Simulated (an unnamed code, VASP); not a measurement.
**Two plane-wave programs on BaTiO3**

```
Ba Ti O
1.0
     3.99404    0.00000    0.00000
     0.00000    3.99404    0.00000
     0.00000    0.00000    3.99404
Ba Ti O
1 1 3
Direct
  0.50000 0.50000 0.50000
  0.00000 0.00000 0.00000
  0.50000 0.97521 0.97521
  0.00000 0.50000 0.00000
  0.00000 0.00000 0.50000
```

Alike in both runs: task single point; functional r2SCAN; k mesh 8 × 8 × 8; occupations gaussian, width 0.05 eV; no spin polarisation.

```csv
,VASP,unnamed code
version,VASP 6.6.1,unnamed code
potentials or method,"VASP PAW PBE potentials, release 64 (Ba_sv, Ti_sv, O)","scalar-relativistic, plane waves, PAW"
plane-wave cutoff (eV),520,500
valence electrons in the cell,40,40
```

VASP gave:

```
gap on the k mesh at the Fermi level (eV)                     : 2.13
least direct gap on the mesh (eV)                             : 2.30
pressure (GPa)                                                : 2.1
traceless stress, the component that is largest in VASP (GPa) : -0.23
rms of the force components (eV/Å)                            : 0.292
```

Task: Which values does the unnamed code return?

Result: gap on the k mesh at the Fermi level (eV): 2.15; least direct gap on the mesh (eV): 2.28; pressure (GPa): 0.1; traceless stress, the component that is largest in VASP (GPa): -0.20; rms of the force components (eV/Å): 0.282.

VASP's potentials were made for PBE, not for r2SCAN. Atom by atom the forces differ by 0.016 eV/Å (rms over components).

Spin-orbit coupling is off throughout.

Time and hardware:

|  | VASP | unnamed code |
| --- | --- | --- |
| wall time | not given | 44 s |
| run on | 1 core | 1 thread |
| processor | AMD EPYC 9R14 (Zen 4) | AMD EPYC (Zen 3) |
| launch command | `mpirun -np 1 vasp_std > vasp.out` | `dft run input.yaml --threads 1 --pin off --max-ram 2560MiB --backend cpu --events-out ev --progress --plain --runs-dir out` |

Each run was timed once on a shared host, so it is rough. A time includes anything else that the run computed. The unnamed code was a development build.
